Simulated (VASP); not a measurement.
# Ir (Fm-3m) in VASP: further runs

Runs on Ir. Level: r2SCAN. Tasks: single point.

All numbers are computed with VASP 6.6.1; they aren't measurements. Logs are shortened: lines on timing, memory, paths and dates and some standing lists are left out, and cuts for length are marked.

## (1) The cell of the first run

Symmetry: Fm-3m, No. 225, cubic system. The conventional cell has a = 3.769 Å, b = 3.769 Å, c = 3.769 Å, α = 90.00°, β = 90.00°, γ = 90.00°. Ir (site symmetry m-3m) has 12 Ir at 2.67 Å within 3.5 Å.

## (2) Single point, r2SCAN

Input file POSCAR:

```
Ir
1.0
    0.0000000000      1.8844861695      1.8844861695
    1.8844861695      0.0000000000      1.8844861695
    1.8844861695      1.8844861695      0.0000000000
Ir
1
Direct
    0.0000000000      0.0000000000      0.0000000000
```

Input file INCAR.step1:

```
ALGO     = Normal         # electronic algorithm
EDIFF    = 1E-4           # SCF threshold, eV
ENCUT    = 520            # plane-wave cutoff, eV
GGA      = PE             # functional
ISMEAR   = 0              # smearing method
LASPH    = True           # aspherical terms in the spheres
LCHARG   = False          # write CHGCAR
LREAL    = False          # projectors in reciprocal space
LWAVE    = True           # write WAVECAR
NBANDS   = 10             # bands
NELM     = 100            # most SCF steps
PREC     = Accurate       # precision mode
SIGMA    = 0.1            # smearing width, eV
```

Input file INCAR.step2:

```
ALGO     = Normal         # electronic algorithm
EDIFF    = 1E-6           # SCF threshold, eV
ENCUT    = 520            # plane-wave cutoff, eV
ISIF     = 2              # what is computed and relaxed
ISMEAR   = 0              # smearing method
ISTART   = 1            
LASPH    = True           # aspherical terms in the spheres
LCHARG   = False          # write CHGCAR
LMIXTAU  = True         
LREAL    = False          # projectors in reciprocal space
LWAVE    = False          # write WAVECAR
METAGGA  = R2SCAN         # meta-GGA
NBANDS   = 10             # bands
NELM     = 100            # most SCF steps
PREC     = Accurate       # precision mode
SIGMA    = 0.1            # smearing width, eV
```

Input file KPOINTS:

```
k-points
0
Gamma
  8 8 8
```

Potentials or basis: VASP PAW PBE potentials, release 64 (Ir).

Command:

```bash
cat potpaw_PBE.64/Ir/POTCAR > POTCAR
cp INCAR.step1 INCAR
mpirun -np 1 vasp_std > vasp.out
cp INCAR.step2 INCAR
mpirun -np 1 vasp_std > vasp.out
```

OUTCAR:

```text
EDIFF = 1E-6
   ENCUT = 520
   ISIF = 2
   ISMEAR = 0
   ISTART = 1
   LASPH = True
   LREAL = False
   METAGGA = R2SCAN
   NELM = 100
   PREC = Accurate

 ion  position               nearest neighbor table
   1  0.000  0.000  0.000-

  LATTYP: Found a face centered cubic cell.
 ALAT       =     3.7689723390

  Lattice vectors:

 A1 = (   0.0000000000,   1.8844861695,   1.8844861695)
 A2 = (   1.8844861695,   0.0000000000,   1.8844861695)
 A3 = (   1.8844861695,   1.8844861695,   0.0000000000)

Analysis of symmetry for initial positions (statically):
=====================================================================
 Subroutine PRICEL returns:
 Original cell was already a primitive cell.

 Routine SETGRP: Setting up the symmetry group for a
 face centered cubic supercell.

 Subroutine GETGRP returns: Found 48 space group operations
 (whereof 48 operations were pure point group operations)
 out of a pool of 48 trial point group operations.

The static configuration has the point symmetry O_h .

Analysis of symmetry for dynamics (positions and initial velocities):
=====================================================================
 Subroutine PRICEL returns:
 Original cell was already a primitive cell.

 Routine SETGRP: Setting up the symmetry group for a
 face centered cubic supercell.

 Subroutine GETGRP returns: Found 48 space group operations
 (whereof 48 operations were pure point group operations)
 out of a pool of 48 trial point group operations.

The dynamic configuration has the point symmetry O_h .

 Subroutine INISYM returns: Found 48 space group operations
 (whereof 48 operations are pure point group operations),
 and found     1 'primitive' translations

----------------------------------------------------------------------------------------

                                     Primitive cell

  volume of cell :      13.3847

  direct lattice vectors                    reciprocal lattice vectors
     0.000000000  1.884486169  1.884486169    -0.265324314  0.265324314  0.265324314
     1.884486169  0.000000000  1.884486169     0.265324314 -0.265324314  0.265324314
     1.884486169  1.884486169  0.000000000     0.265324314  0.265324314 -0.265324314

  length of vectors
     2.665065899  2.665065899  2.665065899     0.459555192  0.459555192  0.459555192

  position of ions in fractional coordinates (direct lattice)
     0.000000000  0.000000000  0.000000000

  ion indices of the primitive-cell ions
   primitive index   ion index
                 1           1

----------------------------------------------------------------------------------------

 KPOINTS: k-points

Automatic generation of k-mesh.
 Grid dimensions read from file:
 generate k-points for:    8    8    8

 Generating k-lattice:

  Cartesian coordinates                     Fractional coordinates (reciprocal lattice)
    -0.033165539  0.033165539  0.033165539     0.125000000  0.000000000  0.000000000
     0.033165539 -0.033165539  0.033165539     0.000000000  0.125000000  0.000000000
     0.033165539  0.033165539 -0.033165539     0.000000000  0.000000000  0.125000000

  Length of vectors
     0.057444399  0.057444399  0.057444399

  Shift w.r.t. Gamma in fractional coordinates (k-lattice)
     0.000000000  0.000000000  0.000000000

 Subroutine IBZKPT returns following result:
 ===========================================

 Found     29 irreducible k-points:

 Following reciprocal coordinates:
            Coordinates               Weight
  0.000000  0.000000  0.000000      1.000000
  0.125000  0.000000  0.000000      8.000000
  0.250000  0.000000  0.000000      8.000000
  0.375000  0.000000  0.000000      8.000000
  0.500000  0.000000  0.000000      4.000000
  0.125000  0.125000  0.000000      6.000000
[... 16 lines left out ...]
  0.500000  0.250000  0.125000     48.000000
 -0.375000  0.250000  0.125000     24.000000
 [... further k-points ...]
   k-points           NKPTS =     29   k-points in BZ     NKDIM =     29   number of bands    NBANDS=     10
   number of dos      NEDOS =    301   number of ions     NIONS =      1
   total plane-waves  NPLWV =   8000
   dimension x,y,z NGX =    20 NGY =   20 NGZ =   20
   dimension x,y,z NGXF=    40 NGYF=   40 NGZF=   40
   ions per type =               1
   NGX,Y,Z   is equivalent  to a cutoff of  12.48, 12.48, 12.48 a.u.
   NGXF,Y,Z  is equivalent  to a cutoff of  24.95, 24.95, 24.95 a.u.
 SYSTEM =  unknown system
   PREC   = accura    normal or accurate (medium, high low for compatibility)
   ISTART =      1    job   : 0-new  1-cont  2-samecut
   ICHARG =      0    charge: 1-file 2-atom 10-const
   ISPIN  =      1    spin polarized calculation?
   LNONCOLLINEAR =      F non collinear calculations
   LSORBIT =      F    spin-orbit coupling
   LASPH  =      T    aspherical Exc in radial PAW
   ENCUT  =  520.0 eV  38.22 Ry    6.18 a.u.   4.96  4.96  4.96*2*pi/ulx,y,z
   NELM   =    100;   NELMIN=  2; NELMDL=  0     # of ELM steps
   EDIFF  = 0.1E-05   stopping-criterion for ELM
   LREAL  =      F    real-space projection
   EDIFFG = 0.1E-04   stopping-criterion for IOM
   NSW    =      0    number of steps for IOM
   IBRION =     -1    ionic relax: 0-MD 1-quasi-New 2-CG
   NFREE  =      0    steps in history (QN), initial steepest desc. (CG)
   ISIF   =      2    stress and relaxation
   ISYM   =      2    0-nonsym 1-usesym 2-fastsym
   POTIM  = 0.5000    time-step for ionic-motion
   TEBEG  =    0.0;   TEEND  =   0.0 temperature during run
   PSTRESS=    0.0 pullay stress
   NELECT =       9.0000    total number of electrons
   NUPDOWN=      -1.0000    fix difference up-down
   EMIN   =  10.00;   EMAX   =-10.00  energy-range for DOS
   EFERMI =   0.00;   METHOD = LEGACY
   ISMEAR =     0;   SIGMA  =   0.10  broadening in eV -4-tet -1-fermi 0-gaus
   EFERMI_NEDOS =   21; number of points for ismear=-14 and -15
   IALGO  =     38    algorithm
   IMIX   =      4    mixing-type and parameters
     AMIX     =   0.40;   BMIX     =  1.00
     AMIX_MAG =   1.60;   BMIX_MAG =  1.00
  volume/ion in A,a.u.               =      13.38        90.32
  Fermi-wavevector in a.u.,A,eV,Ry     =   1.434232  2.710305 27.987472  2.057021
  Thomas-Fermi vector in A             =   2.553663
   LORBIT       =      0    0 simple, 1 ext, 2 COOP (PROOUT), +10 PAW based schemes
   METAGGA = R2SCAN    functional components
   LHFCALC =     F    Hartree Fock is set to
   AEXX    =    0.0000 exact exchange contribution
   IVDW    =     0    specifies the selected vdW correction
   LEPSILON=     F    determine dielectric tensor
   LRPA    =     F    only Hartree local field effects (RPA)
 non-spin polarized calculation
 Gauss-broadening in eV      SIGMA  =   0.10
  energy-cutoff  :      520.00
  volume of cell :       13.38
 maximum number of plane-waves:       370
   NGX =  9   NGY =  9   NGZ =  9

 number of electron       9.0000001 magnetization

 Free energy of the ion-electron system (eV)
  ---------------------------------------------------
  ext. energy  EPLUGINS =         0.00000000
  ---------------------------------------------------
  free energy    TOTEN  =       -52.21255808 eV

  energy without entropy =      -52.20621632  energy(sigma->0) =      -52.20938720

 E-fermi :  11.2579     XC(G=0): -15.7102

 val. band max:       11.2010638945   @ k =  -0.3750   0.1250   0.0000
 cond. band min:      11.2954288723   @ k =  -0.3750   0.2500   0.0000
 fundamental gap:      0.0943649778
 Fermi energy:        11.2579399634

 k-point     1 :       0.0000    0.0000    0.0000
  band No.  band energies     occupation
      1      -0.9830      2.00000
      2       6.8247      2.00000
      3       6.8247      2.00000
      4       6.8247      2.00000
      5       9.7867      2.00000
      6       9.7867      2.00000
      7      26.1170      0.00000
      8      32.3528      0.00000
      9      32.3528      0.00000
     10      32.3528      0.00000

 k-point     2 :       0.1250    0.0000    0.0000
  band No.  band energies     occupation
      1      -0.2399      2.00000
      2       6.4547      2.00000
      3       7.1210      2.00000
      4       7.1210      2.00000
      5       9.6213      2.00000
      6       9.6213      2.00000
      7      27.3596      0.00000
      8      29.6732      0.00000
      9      33.5956      0.00000
     10      33.5956      0.00000

 k-point     3 :       0.2500    0.0000    0.0000
  band No.  band energies     occupation
      1       1.4105      2.00000
      2       6.2634      2.00000
      3       7.2949      2.00000
      4       7.2949      2.00000
      5      10.0099      2.00000
      6      10.0099      2.00000
      7      26.0001      0.00000
      8      29.0625      0.00000
      9      36.6719      0.00000
     10      36.6719      0.00000

 k-point     4 :       0.3750    0.0000    0.0000
  band No.  band energies     occupation
      1       2.1462      2.00000
      2       6.8727      2.00000
      3       6.8727      2.00000
      4       8.2336      2.00000
      5      11.4139      0.02740
      6      11.4139      0.02739
      7      22.1790      0.00000
      8      26.8521      0.00000
      9      34.3623      0.00000
     10      34.3623      0.00000
[... 222 lines left out ...]
 k-point    22 :       0.3750    0.2500    0.1250
  band No.  band energies     occupation
      1       2.9422      2.00000
      2       4.9388      2.00000
      3       6.6625      2.00000
      4       9.1065      2.00000
      5       9.1069      2.00000
      6      12.0838      0.00000
      7      26.7684      0.00000
      8      29.6522      0.00000
      9      31.2013      0.00000
     10      33.1185      0.00000

 k-point    23 :       0.5000    0.2500    0.1250
  band No.  band energies     occupation
      1       3.7766      2.00000
      2       5.5372      2.00000
      3       6.0206      2.00000
      4       8.5944      2.00000
      5      11.0249      1.99902
      6      14.4444      0.00000
      7      22.5077      0.00000
      8      28.0192      0.00000
      9      29.2470      0.00000
     10      34.3294      0.00000

 k-point    24 :      -0.3750    0.2500    0.1250
  band No.  band energies     occupation
      1       3.7700      2.00000
      2       5.2425      2.00000
      3       7.1485      2.00000
      4       8.2249      2.00000
      5      11.8646      0.00000
      6      16.8946      0.00000
      7      18.7389      0.00000
      8      28.1038      0.00000
      9      28.5187      0.00000
     10      32.5065      0.00000

 [... further k-points ...]
[... 5 lines left out ...]
  --------------------------------------------------------------------------------------
  -------------------------------------------------------------------------------------
  Total        2.5996175      2.5996175      2.5996175      0.0000000      0.0000000      0.0000000
  in kB      311.1796370    311.1796370    311.1796370      0.0000000      0.0000000      0.0000000
  external PRESSURE =     311.1796370 kB  Pullay stress =       0.0000000 kB

 VOLUME and BASIS-vectors are now :
 -----------------------------------------------------------------------------
  energy-cutoff  :      520.00
  volume of cell :       13.38
      direct lattice vectors                 reciprocal lattice vectors
     0.000000000  1.884486169  1.884486169    -0.265324314  0.265324314  0.265324314
     1.884486169  0.000000000  1.884486169     0.265324314 -0.265324314  0.265324314
     1.884486169  1.884486169  0.000000000     0.265324314  0.265324314 -0.265324314

 POSITION                                       TOTAL-FORCE (eV/Angst)
 -----------------------------------------------------------------------------------
      0.00000      0.00000      0.00000         0.000000     -0.000000     -0.000000
 -----------------------------------------------------------------------------------
    total drift:                                0.000000      0.000000     -0.000000

  FREE ENERGIE OF THE ION-ELECTRON SYSTEM (eV)
  ---------------------------------------------------
  free  energy   TOTEN  =       -52.2125580765 eV

  energy  without entropy=      -52.2062163156  energy(sigma->0) =      -52.20938720
```

It took 16 s on 1 thread of Intel Xeon Platinum 8488C (Sapphire Rapids), shared host; peak memory 0.13 GiB.

What came out:

```
Free energy : -52.2126 eV
Pressure    : 31.1 GPa
```

Levels at points of the mesh, in eV from the Fermi level:
```csv
k point,band 1,band 2,band 3,band 4,band 5,band 6,band 7,band 8
"(0.00, 0.00, 0.00)",-12.24,-4.43,-4.43,-4.43,-1.47,-1.47,14.86,21.09
"(0.50, 0.00, 0.00)",-9.13,-4.61,-4.61,-0.93,0.96,0.96,8.20,14.51
"(0.50, 0.50, 0.00)",-8.99,-8.37,0.86,1.66,1.66,1.71,11.81,12.53
```

Caveat: the k points lie up to 0.36 Å⁻¹ apart; the PAW data sets were made with another functional, which shifts forces and pressure a little; spin-orbit coupling is left out, which moves the levels of the heavy elements.

## (3) Single point, r2SCAN

This run uses another cell than the first one, of 14.21 Å³/atom, 1.061 times its volume.

Input file POSCAR:

```
Ir
1.0
    0.0000000000      1.9222427977      1.9222427977
    1.9222427977      0.0000000000      1.9222427977
    1.9222427977      1.9222427977      0.0000000000
Ir
1
Direct
    0.0000000000      0.0000000000      0.0000000000
```

Input file INCAR.step1:

```
SYSTEM = Ir
PREC = Accurate ; ENCUT = 520
ISMEAR = 0 ; SIGMA = 0.1
LREAL = .False. ; LASPH = .True.
NELM = 60 ; NBANDS = 10
GGA = PE ; ALGO = Normal
EDIFF = 1E-4 ; LWAVE = .True.
LCHARG = .False.
```

Input file INCAR.step2:

```
SYSTEM = Ir
PREC = Accurate ; ENCUT = 520
EDIFF = 1E-7 ; ISMEAR = 0
SIGMA = 0.1 ; LREAL = .False.
LASPH = .True. ; NELM = 60
ALGO = Normal ; ISIF = 2
LWAVE = .False. ; LCHARG = .False.
METAGGA = R2SCAN ; LMIXTAU = .True.
NBANDS = 10 ; ISTART = 1
```

Input file KPOINTS:

```
regular mesh
0
Gamma
  10 10 10
  0 0 0
```

Potentials or basis: VASP PAW PBE potentials, release 64 (Ir).

Command:

```bash
cat potpaw_PBE.64/Ir/POTCAR > POTCAR
cp INCAR.step1 INCAR
mpirun -np 1 vasp_std > vasp.out
cp INCAR.step2 INCAR
mpirun -np 1 vasp_std > vasp.out
```

Run time: 20 s. Hardware: 1 thread of Intel Xeon Platinum 8488C (Sapphire Rapids), shared host; peak memory 0.13 GiB.

It converged, with:

```yaml
Free_energy: -52.3769 eV
Pressure: 2.4 GPa
```

Levels at points of the mesh, in eV from the Fermi level:
```tsv
k point	band 1	band 2	band 3	band 4	band 5	band 6	band 7	band 8
(0.00, 0.00, 0.00)	-11.56	-4.06	-4.06	-4.06	-1.37	-1.37	15.02	20.87
(0.50, 0.00, 0.00)	-8.45	-4.21	-4.21	-0.77	0.84	0.84	7.54	14.66
(0.50, 0.50, 0.00)	-8.24	-7.66	0.75	1.48	1.48	1.70	10.93	12.23
```

Caveat: the PAW data sets were made with another functional, which shifts forces and pressure a little; spin-orbit coupling is left out, which moves the levels of the heavy elements.

## (4) Single point, r2SCAN

This run uses another cell than the first one, of 14.21 Å³/atom, 1.061 times its volume.

POSCAR is that of step 3.

Input file INCAR.step1:

```
ALGO     = Normal         # electronic algorithm
EDIFF    = 1E-4           # SCF threshold, eV
ENCUT    = 520            # plane-wave cutoff, eV
GGA      = PE             # functional
ISMEAR   = 0              # smearing method
LASPH    = T              # aspherical terms in the spheres
LCHARG   = F              # write CHGCAR
LREAL    = F              # projectors in reciprocal space
LWAVE    = T              # write WAVECAR
NBANDS   = 10             # bands
NELM     = 60             # most SCF steps
PREC     = Accurate       # precision mode
SIGMA    = 0.1            # smearing width, eV
```

Input file INCAR.step2:

```
ALGO     = Normal         # electronic algorithm
EDIFF    = 1E-6           # SCF threshold, eV
ENCUT    = 520            # plane-wave cutoff, eV
ISIF     = 2              # what is computed and relaxed
ISMEAR   = 0              # smearing method
ISTART   = 1            
LASPH    = T              # aspherical terms in the spheres
LCHARG   = F              # write CHGCAR
LMIXTAU  = T            
LREAL    = F              # projectors in reciprocal space
LWAVE    = F              # write WAVECAR
METAGGA  = R2SCAN         # meta-GGA
NBANDS   = 10             # bands
NELM     = 60             # most SCF steps
PREC     = Accurate       # precision mode
SIGMA    = 0.1            # smearing width, eV
```

Input file KPOINTS:

```
k-points
0
Gamma
  18 18 18
```

Command:

```bash
cat potpaw_PBE.64/Ir/POTCAR > POTCAR
cp INCAR.step1 INCAR
mpirun -np 1 vasp_std > vasp.out
cp INCAR.step2 INCAR
mpirun -np 1 vasp_std > vasp.out
```

Wall time 76 s (1 thread of Intel Xeon Platinum 8488C (Sapphire Rapids), shared host); peak memory 0.15 GiB.

It converged, with:

```
Free energy : -52.3698 eV
Pressure    : 2.4 GPa
```

Levels at points of the mesh, in eV from the Fermi level:
| k point | band 1 | band 2 | band 3 | band 4 | band 5 | band 6 | band 7 | band 8 | band 9 |
| --- | --- | --- | --- | --- | --- | --- | --- | --- | --- |
| (0.00, 0.00, 0.00) | -11.53 | -4.02 | -4.02 | -4.02 | -1.33 | -1.33 | 15.07 | 20.90 | 20.90 |
| (0.50, 0.00, 0.00) | -8.42 | -4.17 | -4.17 | -0.74 | 0.88 | 0.88 | 7.58 | 14.69 | 20.74 |
| (0.50, 0.50, 0.00) | -8.21 | -7.63 | 0.79 | 1.51 | 1.51 | 1.74 | 10.97 | 12.27 | 12.27 |

Caveat: the PAW data sets were made with another functional, which shifts forces and pressure a little; spin-orbit coupling is left out, which moves the levels of the heavy elements.

## (5) The runs side by side

| cell | k mesh | gap on the mesh (eV) | pressure (GPa) |
| --- | --- | --- | --- |
| a = 2.665 Å, angles 60.0°, 1 atom | 8 × 8 × 8 | none | 31.1 |
| a = 2.718 Å, angles 60.0°, 1 atom | 10 × 10 × 10 | none | 2.4 |
| a = 2.718 Å, angles 60.0°, 1 atom | 18 × 18 × 18 | none | 2.4 |

Alike in all rows: task single point; level r2SCAN; potentials or basis VASP PAW PBE potentials, release 64 (Ir); no spin polarisation; cutoff (eV) 520; smearing gaussian 0.1 eV.

Caveats: some runs use coarse meshes; the PAW data sets were made with another functional, which shifts forces and pressure a little; spin-orbit coupling is left out, which moves the levels of the heavy elements.

Total energies depend on the potentials used, so only differences within one code and one set of settings carry meaning.
